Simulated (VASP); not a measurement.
# BP (F-43m) in VASP: notebook, part 2 of 2

VASP 6.6.1. Earlier steps stand in the parts before.

### Step 3. Elastic constants, LDA

This run uses another cell than the first one, of 10.75 Å³/atom.

File INCAR:

```
  PREC = Accurate
  ENCUT = 600
  EDIFF = 1E-8
  ISMEAR = 0
  SIGMA = 0.01
  LREAL = F
  LASPH = T
  NELM = 60
  ALGO = Normal
  ISIF = 3
  LWAVE = F
  LCHARG = T
  NBANDS = 11
  IBRION = 6
  NFREE = 2
  POTIM = 0.015
  NSW = 1
```

File KPOINTS:

```
regular mesh
0
Gamma
  8 8 8
```

File POSCAR:

```
BP
1.0
    0.0000000000      2.2069685624      2.2069685624
    2.2069685624      0.0000000000      2.2069685624
    2.2069685624      2.2069685624      0.0000000000
B P
1 1
Direct
    0.0000000000      0.0000000000      0.0000000000
    0.7500000000      0.7500000000      0.7500000000
```

Potentials or basis: VASP PAW LDA potentials, release 64 (B, P).

The run is started by

```sh
cat potpaw_LDA.64/B/POTCAR potpaw_LDA.64/P/POTCAR > POTCAR
mpirun -np 1 vasp_std > vasp.out
```

OUTCAR:

```text
PREC = Accurate
   ENCUT = 600
   EDIFF = 1E-8
   ISMEAR = 0
   LREAL = F
   LASPH = T
   NELM = 60
   ISIF = 3
   IBRION = 6
   NFREE = 2
   POTIM = 0.015
   NSW = 1

 ion  position               nearest neighbor table
   1  0.000  0.000  0.000-   2 1.91   2 1.91   2 1.91   2 1.91
   2  0.750  0.750  0.750-   1 1.91   1 1.91   1 1.91   1 1.91

  LATTYP: Found a face centered cubic cell.
 ALAT       =     4.4139371248

  Lattice vectors:

 A1 = (   0.0000000000,   2.2069685624,   2.2069685624)
 A2 = (   2.2069685624,   0.0000000000,   2.2069685624)
 A3 = (   2.2069685624,   2.2069685624,   0.0000000000)

Analysis of symmetry for initial positions (statically):
=====================================================================
 Subroutine PRICEL returns:
 Original cell was already a primitive cell.

 Routine SETGRP: Setting up the symmetry group for a
 face centered cubic supercell.

 Subroutine GETGRP returns: Found 24 space group operations
 (whereof 24 operations were pure point group operations)
 out of a pool of 48 trial point group operations.

The static configuration has the point symmetry T_d .

Analysis of symmetry for dynamics (positions and initial velocities):
=====================================================================
 Subroutine PRICEL returns:
 Original cell was already a primitive cell.

 Routine SETGRP: Setting up the symmetry group for a
 face centered cubic supercell.

 Subroutine GETGRP returns: Found 24 space group operations
 (whereof 24 operations were pure point group operations)
 out of a pool of 48 trial point group operations.

The dynamic configuration has the point symmetry T_d .

 Subroutine INISYM returns: Found 24 space group operations
 (whereof 24 operations are pure point group operations),
 and found     1 'primitive' translations

----------------------------------------------------------------------------------------

                                     Primitive cell

  volume of cell :      21.4990

  direct lattice vectors                    reciprocal lattice vectors
     0.000000000  2.206968562  2.206968562    -0.226555108  0.226555108  0.226555108
     2.206968562  0.000000000  2.206968562     0.226555108 -0.226555108  0.226555108
     2.206968562  2.206968562  0.000000000     0.226555108  0.226555108 -0.226555108

  length of vectors
     3.121124873  3.121124873  3.121124873     0.392404957  0.392404957  0.392404957

  position of ions in fractional coordinates (direct lattice)
     0.000000000  0.000000000  0.000000000
     0.750000000  0.750000000  0.750000000

  ion indices of the primitive-cell ions
   primitive index   ion index
                 1           1
                 2           2

----------------------------------------------------------------------------------------

 KPOINTS: regular mesh

[... 303 lines left out ...]
  ext. energy  EPLUGINS =         0.00000000
  ---------------------------------------------------
  free energy    TOTEN  =       -14.36280407 eV

  energy without entropy =      -14.36280407  energy(sigma->0) =      -14.36280407

 E-fermi :   8.6857     XC(G=0): -11.4343

 val. band max:        8.5468101968   @ k =   0.0000   0.0000   0.0000
 cond. band min:       9.5556606403   @ k =   0.0000   0.3750   0.3750
 fundamental gap:      1.0088504436
 Fermi energy:         8.6857189125

 k-point     1 :       0.0000    0.0000    0.0000
  band No.  band energies     occupation
      1      -7.7147      2.00000
      2       8.3052      2.00000
      3       8.4272      2.00000
      4       8.5468      2.00000
      5      11.8689      0.00000
      6      11.9459      0.00000
      7      12.0260      0.00000
      8      17.0936      0.00000
      9      20.2956      0.00000
     10      20.8594      0.00000
     11      20.8599      0.00000
[... 309 lines left out ...]
 k-point    24 :      -0.3750    0.2500    0.1250
  band No.  band energies     occupation
      1      -3.3612      2.00000
      2      -0.4844      2.00000
      3       3.6842      2.00000
      4       5.0279      2.00000
      5      12.5096      0.00000
      6      13.9089      0.00000
      7      17.2284      0.00000
      8      18.6557      0.00000
      9      19.2332      0.00000
     10      23.3337      0.00000
     11      25.8021      0.00000

 [... further k-points ...]

------------------------ aborting loop because EDIFF is reached ----------------------------------------

  FORCE on cell =-STRESS in cart. coord.  units (eV):
  Direction    XX          YY          ZZ          XY          YZ          ZX
  --------------------------------------------------------------------------------------
  -------------------------------------------------------------------------------------
  Total        1.3227653      1.3279017      1.3279017      0.0000000     -0.1573820      0.0000000
  in kB       98.5768489     98.9596304     98.9596304      0.0000000    -11.7286304      0.0000000
  external PRESSURE =      98.8320366 kB  Pullay stress =       0.0000000 kB
[... 17 lines left out ...]
  FREE ENERGIE OF THE ION-ELECTRON SYSTEM (eV)
  ---------------------------------------------------
  free  energy   TOTEN  =       -14.3628040733 eV

  energy  without entropy=      -14.3628040733  energy(sigma->0) =      -14.36280407

 INTERNAL STRAIN TENSORS FROM STRAINED CELLS
 ============================================

 INTERNAL STRAIN TENSOR FOR ION    1 for displacements in x,y,z  (eV/Angst):
          X           Y           Z          XY          YZ          ZX
  --------------------------------------------------------------------------------
  x     0.00000     0.00000    -0.00000    -0.00000   -10.48709    -0.00000
  y    -0.00000    -0.00000    -0.00000     0.00000     0.00000   -10.48702
  z    -0.00000     0.00000    -0.00000   -10.48834     0.00000     0.00000

 INTERNAL STRAIN TENSORS FROM DISPLACED ATOMS
 ============================================

 INTERNAL STRAIN TENSOR FOR ION    1 for displacements in x,y,z  (eV/Angst):
          X           Y           Z          XY          YZ          ZX
  --------------------------------------------------------------------------------
  x     0.00000    -0.00000    -0.00000     0.00000   -10.49594     0.00000
  y    -0.00000     0.00000    -0.00000     0.00000     0.00000   -10.49594
  z    -0.00000    -0.00000     0.00000   -10.49594     0.00000     0.00000

 INTERNAL STRAIN TENSOR FOR ION    2 for displacements in x,y,z  (eV/Angst):
          X           Y           Z          XY          YZ          ZX
  --------------------------------------------------------------------------------
  x     0.00000     0.00000     0.00000     0.00000    10.48729     0.00000
  y     0.00000    -0.00000     0.00000     0.00000     0.00000    10.48729
  z     0.00000     0.00000     0.00000    10.48729     0.00000     0.00000

 Eigenvectors and eigenvalues of the dynamical matrix
 ----------------------------------------------------

   1 f  =   25.858045 THz   162.470888 2PiTHz  862.531534 cm-1   106.940233 meV
             X         Y         Z           dx          dy          dz
      0.000000  0.000000  0.000000     0.860982   -0.000000    0.000000
      3.310453  3.310453  3.310453    -0.508636    0.000000    0.000000
[... 21 lines left out ...]
   6 f/i=    0.000550 THz     0.003457 2PiTHz    0.018354 cm-1     0.002276 meV
             X         Y         Z           dx          dy          dz
      0.000000  0.000000  0.000000    -0.404262    0.308679    0.000000
      3.310453  3.310453  3.310453    -0.684305    0.522509    0.000000

--------------------------------------------------------------------------------------------------------

 ELASTIC MODULI CONTR FROM IONIC RELAXATION (kBar)
 Direction    XX          YY          ZZ          XY          YZ          ZX
 --------------------------------------------------------------------------------
 XX          -0.0000     -0.0000     -0.0000     -0.0000     -0.0000     -0.0000
 YY          -0.0000     -0.0000     -0.0000     -0.0000     -0.0000      0.0000
 ZZ          -0.0000     -0.0000     -0.0000     -0.0000     -0.0000     -0.0000
 XY          -0.0000     -0.0000     -0.0000   -374.1574      0.0000      0.0000
 YZ          -0.0000     -0.0000     -0.0000      0.0000   -374.1574     -0.0000
 ZX          -0.0000      0.0000     -0.0000      0.0000     -0.0000   -374.1574
 --------------------------------------------------------------------------------

 TOTAL ELASTIC MODULI (kBar)
 Direction    XX          YY          ZZ          XY          YZ          ZX
 --------------------------------------------------------------------------------
 XX        3913.1328   1068.0380   1068.0380     -0.0000      0.0000     -0.0000
 YY        1068.0380   3913.1328   1068.0380     -0.0000     -0.0000      0.0000
 ZZ        1068.0380   1068.0380   3913.1328     -0.0000     -0.0000     -0.0000
 XY          -0.0000     -0.0000     -0.0000   2122.6727      0.0000      0.0000
 YZ           0.0000     -0.0000     -0.0000      0.0000   2122.6727     -0.0000
 ZX          -0.0000      0.0000     -0.0000      0.0000     -0.0000   2122.6727
 --------------------------------------------------------------------------------
```

OSZICAR:

```text
N       E                     dE             d eps       ncg     rms          rms(c)
DAV:   1     0.111680352781E+02    0.11168E+02   -0.45165E+03   638   0.742E+02
DAV:   2    -0.146369786276E+02   -0.25805E+02   -0.24864E+02   799   0.123E+02
DAV:   3    -0.153954845057E+02   -0.75851E+00   -0.75698E+00   813   0.179E+01
[... 169 lines left out ...]
DAV:   2    -0.143629108647E+02   -0.97292E-03   -0.11957E-02  2546   0.779E-01    0.128E-01
DAV:   3    -0.143628049645E+02    0.10590E-03   -0.19146E-04  2401   0.904E-02    0.244E-02
DAV:   4    -0.143628050381E+02   -0.73606E-07   -0.17226E-05  2592   0.296E-02    0.640E-03
DAV:   5    -0.143628040821E+02    0.95601E-06   -0.19697E-06  2462   0.804E-03    0.197E-03
DAV:   6    -0.143628040730E+02    0.90945E-08   -0.37633E-07  2550   0.368E-03    0.438E-04
DAV:   7    -0.143628040733E+02   -0.24306E-09   -0.21205E-08  2192   0.962E-04
  17 F= -.14362804E+02 E0= -.14362804E+02  d E =-.174700E-88
```

stdout:

```text
POSCAR found type information on POSCAR B P
 POSCAR found :  2 types and       2 ions
 scaLAPACK will be used
 LDA part: xc-table for (Slater(with rela. corr.)+CA(PZ))
 , standard interpolation
 POSCAR, INCAR and KPOINTS ok, starting setup
 FFT: planning ... GRIDC
 FFT: planning ... GRID_SOFT
 FFT: planning ... GRID
 WAVECAR not read
 entering main loop
 Found     2 degrees of freedom:
 Adding 6 more for cell shape distortion
 Finite differences POTIM= 0.01500 DOF=   8
 bond charge predicted
 Finite differences progress:
 bond charge predicted
 Finite differences progress:
 bond charge predicted
 Finite differences progress:
 bond charge predicted
 Finite differences progress:
 bond charge predicted
 Finite differences progress:
 bond charge predicted
 Finite differences progress:
 bond charge predicted
 Finite differences progress:
 bond charge predicted
 Finite differences progress:
 bond charge predicted
 Finite differences progress:
 bond charge predicted
 Finite differences progress:
 bond charge predicted
 Finite differences progress:
 bond charge predicted
 Finite differences progress:
 bond charge predicted
 Finite differences progress:
 bond charge predicted
 Finite differences progress:
 bond charge predicted
 Finite differences progress:
 bond charge predicted
 Finite differences progress:
```

Wall time 3.4 min (1 thread of Intel Xeon 6975P-C (Granite Rapids), shared host); peak memory 0.19 GiB.

What came out:

* Elastic constants C11, C12, C44: 401, 117, 212 GPa
* Voigt bulk modulus: 211 GPa
* Highest phonon frequency at Γ, LO-TO splitting left out: 863 cm⁻¹

Phonon frequencies in cm⁻¹ (negative: imaginary):
```tsv
q point	frequencies
(0.000, 0.000, 0.000)	0 0 0 863 863 863
```

Elastic tensor in Voigt notation (GPa, in the Cartesian axes of the cell as first typed):
```
401 117 117   0   0   0
117 401 117   0   0   0
117 117 401   0   0   0
  0   0   0 212   0   0
  0   0   0   0 212   0
  0   0   0   0   0 212
```

Clamped-ion elastic tensor (GPa):
```
401 117 117   0   0   0
117 401 117   0   0   0
117 117 401   0   0   0
  0   0   0 250   0   0
  0   0   0   0 250   0
  0   0   0   0   0 250
```

Note on the elastic constants: the cell is under a pressure of 9.9 GPa, the mean of the first three numbers on the first "in kB" line of OUTCAR. That line isn't among those quoted here. With IBRION = 6, VASP's tables follow a convention in which the nine constants of the upper-left block (C11, C12, …, C33) lack the cell's pressure, while stability, moduli and sound speeds follow from the slopes of stress against strain, which include it. So 9.9 GPa was added to those nine, and the others, such as C44, are unchanged. That makes C11 401 GPa in place of 391, and the Voigt bulk modulus 211 GPa in place of 202. The table in the OUTCAR excerpt is as VASP printed it.

Caveat: the cell is under stress, which shifts elastic constants.

### Step 4. Elastic constants, LDA

This run uses another cell than the first one, of 10.91 Å³/atom.

File INCAR:

```
ALGO = Normal
EDIFF = 1E-8
ENCUT = 600
IBRION = 6
ISIF = 3
ISMEAR = 0
LASPH = T
LCHARG = F
LREAL = F
LWAVE = F
NELM = 80
NFREE = 2
NSW = 1
POTIM = 0.015
PREC = Accurate
SIGMA = 0.01
```

File KPOINTS:

```
k-points
0
Gamma
  8 8 8
```

File POSCAR:

```
BP
1.0
    0.0000000000      2.2176630220      2.2176630220
    2.2176630220      0.0000000000      2.2176630220
    2.2176630220      2.2176630220      0.0000000000
B P
1 1
Direct
    0.0000000000      0.0000000000      0.0000000000
    0.7500000000      0.7500000000      0.7500000000
```

Potentials or basis: VASP PAW LDA potentials, release 64 (B, P).

The run is started by

```sh
cat potpaw_LDA.64/B/POTCAR potpaw_LDA.64/P/POTCAR > POTCAR
mpirun -np 1 vasp_std > vasp.out
```

OUTCAR:

```text
EDIFF = 1E-8
   ENCUT = 600
   IBRION = 6
   ISIF = 3
   ISMEAR = 0
   LASPH = T
   LREAL = F
   NELM = 80
   NFREE = 2
   NSW = 1
   POTIM = 0.015
   PREC = Accurate

 ion  position               nearest neighbor table
   1  0.000  0.000  0.000-   2 1.92   2 1.92   2 1.92   2 1.92
   2  0.750  0.750  0.750-   1 1.92   1 1.92   1 1.92   1 1.92
[... 714 lines left out ...]
             X         Y         Z           dx          dy          dz
      0.000000  0.000000  0.000000     0.860981   -0.000000    0.000000
      3.326495  3.326495  3.326495    -0.508637    0.000000    0.000000
[... 21 lines left out ...]
   6 f/i=    0.000506 THz     0.003182 2PiTHz    0.016892 cm-1     0.002094 meV
             X         Y         Z           dx          dy          dz
      0.000000  0.000000  0.000000     0.436850    0.260526    0.000000
      3.326495  3.326495  3.326495     0.739465    0.440998    0.000000

--------------------------------------------------------------------------------------------------------

 ELASTIC MODULI CONTR FROM IONIC RELAXATION (kBar)
 Direction    XX          YY          ZZ          XY          YZ          ZX
 --------------------------------------------------------------------------------
 XX          -0.0000      0.0000      0.0000      0.0000      0.0000      0.0000
 YY           0.0000     -0.0000      0.0000      0.0000      0.0000      0.0000
 ZZ           0.0000      0.0000     -0.0000      0.0000      0.0000      0.0000
 XY           0.0000      0.0000      0.0000   -329.9162      0.0000      0.0000
 YZ           0.0000      0.0000      0.0000      0.0000   -329.9162      0.0000
 ZX           0.0000      0.0000      0.0000      0.0000      0.0000   -329.9162
 --------------------------------------------------------------------------------

 TOTAL ELASTIC MODULI (kBar)
 Direction    XX          YY          ZZ          XY          YZ          ZX
 --------------------------------------------------------------------------------
 XX        3817.3240   1000.9415   1000.9415     -0.0000     -0.0000     -0.0000
 YY        1000.9415   3817.3240   1000.9415     -0.0000      0.0000      0.0000
 ZZ        1000.9415   1000.9415   3817.3240     -0.0000      0.0000      0.0000
 XY          -0.0000     -0.0000     -0.0000   2074.3064      0.0000      0.0000
 YZ          -0.0000      0.0000      0.0000      0.0000   2074.3064      0.0000
 ZX          -0.0000      0.0000      0.0000      0.0000      0.0000   2074.3064
 --------------------------------------------------------------------------------
```

stdout:

```text
POSCAR found type information on POSCAR B P
 POSCAR found :  2 types and       2 ions
 scaLAPACK will be used
 LDA part: xc-table for (Slater(with rela. corr.)+CA(PZ))
 , standard interpolation
 POSCAR, INCAR and KPOINTS ok, starting setup
 FFT: planning ... GRIDC
 FFT: planning ... GRID_SOFT
 FFT: planning ... GRID
 WAVECAR not read
 entering main loop
 Found     2 degrees of freedom:
 Adding 6 more for cell shape distortion
 Finite differences POTIM= 0.01500 DOF=   8
 bond charge predicted
 Finite differences progress:
 bond charge predicted
 Finite differences progress:
 bond charge predicted
 Finite differences progress:
 bond charge predicted
 Finite differences progress:
 bond charge predicted
 Finite differences progress:
 bond charge predicted
 Finite differences progress:
 bond charge predicted
 Finite differences progress:
 bond charge predicted
 Finite differences progress:
 bond charge predicted
 Finite differences progress:
 bond charge predicted
 Finite differences progress:
 bond charge predicted
 Finite differences progress:
 bond charge predicted
 Finite differences progress:
 bond charge predicted
 Finite differences progress:
 bond charge predicted
 Finite differences progress:
 bond charge predicted
 Finite differences progress:
 bond charge predicted
 Finite differences progress:
```

It took 2.8 min on 1 thread of Intel Xeon 6975P-C (Granite Rapids), shared host; peak memory 0.2 GiB.

Results:

```
Elastic constants C11, C12, C44                         : 389, 107, 207 GPa
Voigt bulk modulus                                      : 201 GPa
Highest phonon frequency at Γ, LO-TO splitting left out : 850 cm⁻¹
```

Phonon frequencies in cm⁻¹ (negative: imaginary):
| q point | frequencies |
| --- | --- |
| (0.000, 0.000, 0.000) | 0 0 0 850 850 850 |

Elastic tensor in Voigt notation (GPa, in the Cartesian axes of the cell as first typed):
```
389 107 107   0   0   0
107 389 107   0   0   0
107 107 389   0   0   0
  0   0   0 207   0   0
  0   0   0   0 207   0
  0   0   0   0   0 207
```

Clamped-ion elastic tensor (GPa):
```
389 107 107   0   0   0
107 389 107   0   0   0
107 107 389   0   0   0
  0   0   0 240   0   0
  0   0   0   0 240   0
  0   0   0   0   0 240
```

Note on the elastic constants: here the cell is under a pressure of 6.9 GPa, so 6.9 GPa was added to the nine constants of the upper-left block (C11, C12, …, C33). That makes C11 389 GPa in place of 382, and the Voigt bulk modulus 201 GPa in place of 194. The table in the OUTCAR excerpt is as VASP printed it.

Caveat: the cell is under stress, which shifts elastic constants.
